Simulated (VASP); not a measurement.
# NiO (F-43m) in VASP: single point with PBE+U

Aim: the single point of NiO with PBE+U.

Program: VASP 6.6.1. These are calculated values, not measurements. Logs are shortened: lines on timing, memory, paths and dates and some standing lists are left out, and cuts for length are marked.

### Step 1. The cell of the first run

It takes space group F-43m (No. 216, cubic). The conventional cell has a = 4.649 Å, b = 4.649 Å, c = 4.649 Å, α = 90.00°, β = 90.00°, γ = 90.00°. Within 2.7 Å of Ni (site symmetry -43m) lie 4 O at 2.01 Å. Within 2.7 Å of O (site symmetry -43m) lie 4 Ni at 2.01 Å.

### Step 2. Single point, PBE+U

INCAR

```
PREC = Accurate ; ENCUT = 700
EDIFF = 1E-6 ; ISMEAR = 0
SIGMA = 0.05 ; LREAL = False
LASPH = True ; NELM = 200
ALGO = Normal ; ISIF = 2
LWAVE = False ; LCHARG = True
LMAXMIX = 4 ; LDAU = True
LDAUTYPE = 2 ; LDAUL = 2 -1
LDAUU = 6.2 0 ; LDAUJ = 0 0
LDAUPRINT = 1 ; GGA = PE
LELF = True ; LVHAR = True
NBANDS = 19 ; GGA_COMPAT = False
```

KPOINTS

```
regular mesh
0
Gamma
  10 10 10
```

POSCAR

```
NiO
1.0
    0.0000000000      2.3247345634      2.3247345634
    2.3247345634      0.0000000000      2.3247345634
    2.3247345634      2.3247345634      0.0000000000
Ni O
1 1
Direct
    0.0000000000      0.0000000000      0.0000000000
    0.2500000000      0.2500000000      0.2500000000
```

Potentials or basis: VASP PAW PBE potentials, release 64 (Ni_sv_GW, O).

Command:

```bash
> cat potpaw_PBE.64/Ni_sv_GW/POTCAR potpaw_PBE.64/O/POTCAR > POTCAR
> mpirun -np 1 vasp_std > vasp.out
```

OUTCAR:

```text
PREC = Accurate
   ENCUT = 700
   EDIFF = 1E-6
   ISMEAR = 0
   LREAL = False
   LASPH = True
   NELM = 200
   ISIF = 2
   GGA = PE

 ion  position               nearest neighbor table
   1  0.000  0.000  0.000-   2 2.01   2 2.01   2 2.01   2 2.01
   2  0.250  0.250  0.250-   1 2.01   1 2.01   1 2.01   1 2.01

  LATTYP: Found a face centered cubic cell.
 ALAT       =     4.6494691268

  Lattice vectors:

 A1 = (   0.0000000000,   2.3247345634,   2.3247345634)
 A2 = (   2.3247345634,   0.0000000000,   2.3247345634)
 A3 = (   2.3247345634,   2.3247345634,   0.0000000000)

Analysis of symmetry for initial positions (statically):
=====================================================================
 Subroutine PRICEL returns:
 Original cell was already a primitive cell.

 Routine SETGRP: Setting up the symmetry group for a
 face centered cubic supercell.

 Subroutine GETGRP returns: Found 24 space group operations
 (whereof 24 operations were pure point group operations)
 out of a pool of 48 trial point group operations.

The static configuration has the point symmetry T_d .

Analysis of symmetry for dynamics (positions and initial velocities):
=====================================================================
 Subroutine PRICEL returns:
 Original cell was already a primitive cell.

 Routine SETGRP: Setting up the symmetry group for a
 face centered cubic supercell.

 Subroutine GETGRP returns: Found 24 space group operations
 (whereof 24 operations were pure point group operations)
 out of a pool of 48 trial point group operations.

The dynamic configuration has the point symmetry T_d .

 Subroutine INISYM returns: Found 24 space group operations
 (whereof 24 operations are pure point group operations),
 and found     1 'primitive' translations

----------------------------------------------------------------------------------------

                                     Primitive cell

  volume of cell :      25.1275

  direct lattice vectors                    reciprocal lattice vectors
     0.000000000  2.324734563  2.324734563    -0.215078318  0.215078318  0.215078318
     2.324734563  0.000000000  2.324734563     0.215078318 -0.215078318  0.215078318
     2.324734563  2.324734563  0.000000000     0.215078318  0.215078318 -0.215078318

  length of vectors
     3.287671148  3.287671148  3.287671148     0.372526575  0.372526575  0.372526575

  position of ions in fractional coordinates (direct lattice)
     0.000000000  0.000000000  0.000000000
     0.250000000  0.250000000  0.250000000

  ion indices of the primitive-cell ions
   primitive index   ion index
                 1           1
                 2           2

----------------------------------------------------------------------------------------

 KPOINTS: regular mesh

Automatic generation of k-mesh.
 Grid dimensions read from file:
 generate k-points for:   10   10   10

 Generating k-lattice:

  Cartesian coordinates                     Fractional coordinates (reciprocal lattice)
    -0.021507832  0.021507832  0.021507832     0.100000000  0.000000000  0.000000000
     0.021507832 -0.021507832  0.021507832     0.000000000  0.100000000  0.000000000
     0.021507832  0.021507832 -0.021507832     0.000000000  0.000000000  0.100000000

  Length of vectors
     0.037252657  0.037252657  0.037252657

  Shift w.r.t. Gamma in fractional coordinates (k-lattice)
     0.000000000  0.000000000  0.000000000

 Subroutine IBZKPT returns following result:
 ===========================================

 Found     47 irreducible k-points:

 Following reciprocal coordinates:
            Coordinates               Weight
  0.000000  0.000000  0.000000      1.000000
  0.100000  0.000000  0.000000      8.000000
  0.200000  0.000000  0.000000      8.000000
  0.300000  0.000000  0.000000      8.000000
  0.400000  0.000000  0.000000      8.000000
  0.500000  0.000000  0.000000      4.000000
[... 16 lines left out ...]
  0.300000  0.300000  0.000000      6.000000
  0.400000  0.300000  0.000000     24.000000
 [... further k-points ...]
   k-points           NKPTS =     47   k-points in BZ     NKDIM =     47   number of bands    NBANDS=     19
   number of dos      NEDOS =    301   number of ions     NIONS =      2
   total plane-waves  NPLWV =  21952
   dimension x,y,z NGX =    28 NGY =   28 NGZ =   28
   dimension x,y,z NGXF=    56 NGYF=   56 NGZF=   56
   ions per type =               1   1
   NGX,Y,Z   is equivalent  to a cutoff of  14.16, 14.16, 14.16 a.u.
   NGXF,Y,Z  is equivalent  to a cutoff of  28.32, 28.32, 28.32 a.u.
 SYSTEM =  unknown system
   PREC   = accura    normal or accurate (medium, high low for compatibility)
   ISTART =      0    job   : 0-new  1-cont  2-samecut
   ICHARG =      2    charge: 1-file 2-atom 10-const
   ISPIN  =      1    spin polarized calculation?
   LNONCOLLINEAR =      F non collinear calculations
   LSORBIT =      F    spin-orbit coupling
   LASPH  =      T    aspherical Exc in radial PAW
   ENCUT  =  700.0 eV  51.45 Ry    7.17 a.u.   7.09  7.09  7.09*2*pi/ulx,y,z
   NELM   =    200;   NELMIN=  2; NELMDL= -5     # of ELM steps
   EDIFF  = 0.1E-05   stopping-criterion for ELM
   LREAL  =      F    real-space projection
   EDIFFG = 0.1E-04   stopping-criterion for IOM
   NSW    =      0    number of steps for IOM
   IBRION =     -1    ionic relax: 0-MD 1-quasi-New 2-CG
   NFREE  =      0    steps in history (QN), initial steepest desc. (CG)
   ISIF   =      2    stress and relaxation
   ISYM   =      2    0-nonsym 1-usesym 2-fastsym
   POTIM  = 0.5000    time-step for ionic-motion
   TEBEG  =    0.0;   TEEND  =   0.0 temperature during run
   PSTRESS=    0.0 pullay stress
   NELECT =      24.0000    total number of electrons
   NUPDOWN=      -1.0000    fix difference up-down
   EMIN   =  10.00;   EMAX   =-10.00  energy-range for DOS
   EFERMI =   0.00;   METHOD = LEGACY
   ISMEAR =     0;   SIGMA  =   0.05  broadening in eV -4-tet -1-fermi 0-gaus
   EFERMI_NEDOS =   21; number of points for ismear=-14 and -15
   IALGO  =     38    algorithm
   IMIX   =      4    mixing-type and parameters
     AMIX     =   0.40;   BMIX     =  1.00
     AMIX_MAG =   1.60;   BMIX_MAG =  1.00
  volume/ion in A,a.u.               =      12.56        84.78
  Fermi-wavevector in a.u.,A,eV,Ry     =   1.612236  3.046684 35.365678  2.599304
  Thomas-Fermi vector in A             =   2.707498
   LORBIT       =      0    0 simple, 1 ext, 2 COOP (PROOUT), +10 PAW based schemes
 LDA+U is selected, type is set to LDAUTYPE =  2
   angular momentum for each species LDAUL =     2   -1
   U (eV)           for each species LDAUU =   6.2  0.0
   J (eV)           for each species LDAUJ =   0.0  0.0
   GGA     = PE    functional components
   LHFCALC =     F    Hartree Fock is set to
   AEXX    =    0.0000 exact exchange contribution
   IVDW    =     0    specifies the selected vdW correction
   LEPSILON=     F    determine dielectric tensor
   LRPA    =     F    only Hartree local field effects (RPA)
 non-spin polarized calculation
 Gauss-broadening in eV      SIGMA  =   0.05
  energy-cutoff  :      700.00
  volume of cell :       25.13
 maximum number of plane-waves:      1073
   NGX = 15   NGY = 15   NGZ = 15

atom =   1  type =  1  l = 2

 onsite density matrix

spin component  1

  0.7136  0.0000 -0.0000  0.0000  0.0000
  0.0000  0.7136 -0.0000  0.0000  0.0000
 -0.0000 -0.0000  0.9123  0.0000  0.0000
  0.0000  0.0000  0.0000  0.7136  0.0000
  0.0000  0.0000  0.0000  0.0000  0.9123

spin component  2

  0.7136  0.0000 -0.0000  0.0000  0.0000
  0.0000  0.7136 -0.0000  0.0000  0.0000
 -0.0000 -0.0000  0.9123  0.0000  0.0000
  0.0000  0.0000  0.0000  0.7136  0.0000
  0.0000  0.0000  0.0000  0.0000  0.9123

 occupancies and eigenvectors

  o =  0.7136  v =  1.0000  0.0000  0.0000  0.0000  0.0000  0.0000  0.0000  0.0000  0.0000  0.0000      0.0000  0.0000  0.0000  0.0000  0.0000  0.0000  0.0000  0.0000  0.0000  0.0000
  o =  0.7136  v =  0.0000  0.0000  0.0000  0.0000  0.0000  1.0000  0.0000  0.0000  0.0000  0.0000      0.0000  0.0000  0.0000  0.0000  0.0000  0.0000  0.0000  0.0000  0.0000  0.0000
  o =  0.7136  v =  0.0000  0.1806 -0.0000 -0.9836 -0.0000  0.0000  0.0000  0.0000  0.0000  0.0000      0.0000  0.0000  0.0000  0.0000  0.0000  0.0000  0.0000  0.0000  0.0000  0.0000
  o =  0.7136  v =  0.0000 -0.9836  0.0000 -0.1806  0.0000  0.0000  0.0000  0.0000  0.0000  0.0000      0.0000  0.0000  0.0000  0.0000  0.0000  0.0000  0.0000  0.0000  0.0000  0.0000
  o =  0.7136  v =  0.0000  0.0000  0.0000  0.0000  0.0000  0.0000 -0.9836  0.0000 -0.1806  0.0000      0.0000  0.0000  0.0000  0.0000  0.0000  0.0000  0.0000  0.0000  0.0000  0.0000
  o =  0.7136  v =  0.0000  0.0000  0.0000  0.0000  0.0000  0.0000  0.1806 -0.0000 -0.9836 -0.0000      0.0000  0.0000  0.0000  0.0000  0.0000  0.0000  0.0000  0.0000  0.0000  0.0000
  o =  0.9123  v =  0.0000  0.0000  0.0000  0.0000  0.0000  0.0000 -0.0000 -0.9999  0.0000  0.0114      0.0000  0.0000  0.0000  0.0000  0.0000  0.0000  0.0000  0.0000  0.0000  0.0000
  o =  0.9123  v =  0.0000 -0.0000 -0.9999  0.0000  0.0114  0.0000  0.0000  0.0000  0.0000  0.0000      0.0000  0.0000  0.0000  0.0000  0.0000  0.0000  0.0000  0.0000  0.0000  0.0000
  o =  0.9123  v =  0.0000  0.0000  0.0114 -0.0000  0.9999  0.0000  0.0000  0.0000  0.0000  0.0000      0.0000  0.0000  0.0000  0.0000  0.0000  0.0000  0.0000  0.0000  0.0000  0.0000
  o =  0.9123  v =  0.0000  0.0000  0.0000  0.0000  0.0000  0.0000  0.0000  0.0114 -0.0000  0.9999      0.0000  0.0000  0.0000  0.0000  0.0000  0.0000  0.0000  0.0000  0.0000  0.0000

 number of electron      23.9999995 magnetization

 Free energy of the ion-electron system (eV)
  ---------------------------------------------------
  ext. energy  EPLUGINS =         0.00000000
  ---------------------------------------------------
  free energy    TOTEN  =        -7.25638789 eV

  energy without entropy =       -7.25134236  energy(sigma->0) =       -7.25386513

 E-fermi :   3.1926     XC(G=0): -10.8371

 val. band max:        3.1853414356   @ k =   0.5000   0.2000   0.0000
 cond. band min:       3.2076065237   @ k =   0.4000   0.2000   0.1000
 fundamental gap:      0.0222650881
 Fermi energy:         3.1925645559

 k-point     1 :       0.0000    0.0000    0.0000
  band No.  band energies     occupation
      1     -98.4368      2.00000
      2     -58.8757      2.00000
      3     -58.8757      2.00000
      4     -58.8757      2.00000
      5     -15.6013      2.00000
      6      -1.4674      2.00000
[... 11 lines left out ...]
     18      23.4882      0.00000
     19      23.5352      0.00000

 k-point     2 :       0.1000    0.0000    0.0000
  band No.  band energies     occupation
      1     -98.4364      2.00000
      2     -58.8762      2.00000
      3     -58.8757      2.00000
      4     -58.8757      2.00000
      5     -15.5554      2.00000
      6      -1.6192      2.00000
[... 11 lines left out ...]
     18      22.3649      0.00000
     19      22.7303      0.00000

 k-point     3 :       0.2000    0.0000    0.0000
  band No.  band energies     occupation
      1     -98.4364      2.00000
      2     -58.8786      2.00000
      3     -58.8760      2.00000
      4     -58.8760      2.00000
      5     -15.4338      2.00000
      6      -1.9425      2.00000
[... 11 lines left out ...]
     18      21.4958      0.00000
     19      22.1651      0.00000

 k-point     4 :       0.3000    0.0000    0.0000
  band No.  band energies     occupation
      1     -98.4364      2.00000
      2     -58.8816      2.00000
      3     -58.8765      2.00000
      4     -58.8765      2.00000
      5     -15.2803      2.00000
      6      -2.2332      2.00000
[... 11 lines left out ...]
     18      20.9447      0.00000
     19      22.5005      0.00000

 k-point     5 :       0.4000    0.0000    0.0000
  band No.  band energies     occupation
      1     -98.4363      2.00000
      2     -58.8836      2.00000
      3     -58.8769      2.00000
      4     -58.8769      2.00000
      5     -15.1536      2.00000
      6      -2.3993      2.00000
[... 11 lines left out ...]
     18      20.6698      0.00000
     19      23.3846      0.00000
[... 334 lines left out ...]
      2     -58.8825      2.00000
      3     -58.8791      2.00000
      4     -58.8771      2.00000
      5     -15.1119      2.00000
      6      -2.1601      2.00000
[... 11 lines left out ...]
     18      21.8967      0.00000
     19      22.3422      0.00000

 k-point    22 :      -0.2000    0.2000    0.0000
  band No.  band energies     occupation
      1     -98.4364      2.00000
      2     -58.8811      2.00000
      3     -58.8782      2.00000
      4     -58.8765      2.00000
      5     -15.2297      2.00000
      6      -2.1682      2.00000
[... 11 lines left out ...]
     18      21.0437      0.00000
     19      22.2592      0.00000

 k-point    23 :       0.3000    0.3000    0.0000
  band No.  band energies     occupation
      1     -98.4362      2.00000
      2     -58.8814      2.00000
      3     -58.8778      2.00000
      4     -58.8778      2.00000
      5     -15.1798      2.00000
      6      -2.4724      2.00000
[... 11 lines left out ...]
     18      17.1562      0.00000
     19      25.5623      0.00000

 k-point    24 :       0.4000    0.3000    0.0000
  band No.  band energies     occupation
      1     -98.4362      2.00000
      2     -58.8827      2.00000
      3     -58.8785      2.00000
      4     -58.8782      2.00000
      5     -15.0825      2.00000
      6      -2.5400      2.00000
[... 11 lines left out ...]
     18      17.7395      0.00000
     19      25.3700      0.00000

 [... further k-points ...]
[... 5 lines left out ...]
  --------------------------------------------------------------------------------------
  -------------------------------------------------------------------------------------
  Total       -2.7025894     -2.7025894     -2.7025894      0.0000000      0.0000000     -0.0000000
  in kB     -172.3219265   -172.3219265   -172.3219265      0.0000000      0.0000000     -0.0000000
  external PRESSURE =    -172.3219265 kB  Pullay stress =       0.0000000 kB

 VOLUME and BASIS-vectors are now :
 -----------------------------------------------------------------------------
  energy-cutoff  :      700.00
  volume of cell :       25.13
      direct lattice vectors                 reciprocal lattice vectors
     0.000000000  2.324734563  2.324734563    -0.215078318  0.215078318  0.215078318
     2.324734563  0.000000000  2.324734563     0.215078318 -0.215078318  0.215078318
     2.324734563  2.324734563  0.000000000     0.215078318  0.215078318 -0.215078318

 POSITION                                       TOTAL-FORCE (eV/Angst)
 -----------------------------------------------------------------------------------
      0.00000      0.00000      0.00000         0.000000      0.000000      0.000000
      1.16237      1.16237      1.16237        -0.000000     -0.000000     -0.000000
 -----------------------------------------------------------------------------------
    total drift:                               -0.000000     -0.000000     -0.000000

  FREE ENERGIE OF THE ION-ELECTRON SYSTEM (eV)
  ---------------------------------------------------
  free  energy   TOTEN  =        -7.2563878905 eV

  energy  without entropy=       -7.2513423612  energy(sigma->0) =       -7.25386513
```

Run time: 60 s. Hardware: 1 thread of AMD EPYC 7R43 (Zen 3), shared host; peak memory 0.15 GiB.

What came out:

| Item | Value |
| --- | --- |
| Free energy | -7.2564 eV |
| Pressure | -17.2 GPa |
| Band gap on the k mesh | zero (bands 12 and 13 overlap by 1.58 eV) |

Levels at points of the mesh, in eV from the Fermi level:
```csv
k point,band 9,band 10,band 11,band 12,band 13,band 14,band 15,band 16
"(0.00, 0.00, 0.00)",-2.42,-2.42,0.90,1.03,1.03,1.03,14.27,14.27
"(0.50, 0.00, 0.00)",-2.15,-2.15,-1.15,0.26,0.26,6.08,7.44,13.77
"(0.50, 0.50, 0.00)",-2.20,-1.71,-1.63,-0.55,-0.55,5.91,9.69,11.23
```

Eigenvalues of the final occupation matrices:
```
    site  spin  trace               eigenvalues
site 1 d     1   3.97  0.71 0.71 0.71 0.91 0.91
site 1 d     2   3.97  0.71 0.71 0.71 0.91 0.91
```

Caveat: the cell stands under tension; the run has no spin polarisation; U without spin polarisation on a metal has little footing. Spin polarisation is off, so any magnetic state and its effect on volume and gap are missing.

The gap in the log of VASP goes by the Fermi energy; the results here count the filled bands.